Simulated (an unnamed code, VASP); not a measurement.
**AlP in VASP and in the unnamed code**

Contents of INCAR:

```
SYSTEM = AlP
ALGO = Normal ; EDIFF = 1E-8
ENCUT = 400 ; GGA = PE
GGA_COMPAT = .FALSE. ; ISIF = 2
ISMEAR = -1 ; LASPH = .TRUE.
LCHARG = .FALSE. ; LEFG = .TRUE.
LREAL = .FALSE. ; LWAVE = .FALSE.
NBANDS = 11 ; NELM = 120
PREC = Accurate ; SIGMA = 0.03
```

File KPOINTS:

```
k-points
0
G
  12 12 12
  0 0 0
```

POSCAR

```
AlP
1.0
    0.0000000000      2.6792961588      2.6792961588
    2.6792961588      0.0000000000      2.6792961588
    2.6792961588      2.6792961588      0.0000000000
Al P
1 1
Direct
    0.0000000000      0.0000000000      0.0000000000
    0.7500000000      0.7500000000      0.7500000000
```

Input for the unnamed code:

```yaml
crystal:
  lattice:
    - [0.0, 2.6792961588, 2.6792961588]
    - [2.6792961588, 0.0, 2.6792961588]
    - [2.6792961588, 2.6792961588, 0.0]
  atoms:
    - { symbol: Al, position: [0.0, 0.0, 0.0] }
    - { symbol: P, position: [0.75, 0.75, 0.75] }
kpoints:
  mp_grid: { grid: [12, 12, 12] }
scf:
  occupations: { method: fermi_dirac, width: 0.03 }
hamiltonian:
  xc: pbe
  pseudopotentials: { kind: all_electron, datasets: crystal }
output:
  forces: true
  stress: true
  eigenvalues: true
  efg: { contact_densities: true }
```

Change from the starting cell: volume scaled by 0.95, crystal datasets.

Alike in both runs: task electric field gradients; functional PBE; k mesh 12 × 12 × 12; occupations fermi-dirac, width 0.03 eV; no spin polarisation.

|  | VASP | unnamed code |
| --- | --- | --- |
| version | VASP 6.6.1 | unnamed code |
| potentials or method | VASP PAW PBE potentials, release 64 (Al, P), cutoff 400 eV | all-electron PAW with datasets made for the crystal, scalar-relativistic |

|  | VASP | unnamed code | unnamed code less VASP |
| --- | --- | --- | --- |
| gap on the k mesh at the Fermi level (eV) | 1.46 | 1.46 | +0.002 |
| pressure (GPa) | 7.9 | 8.0 | +0.03 |

The unnamed code ran all-electron here, and VASP with PAW potentials.
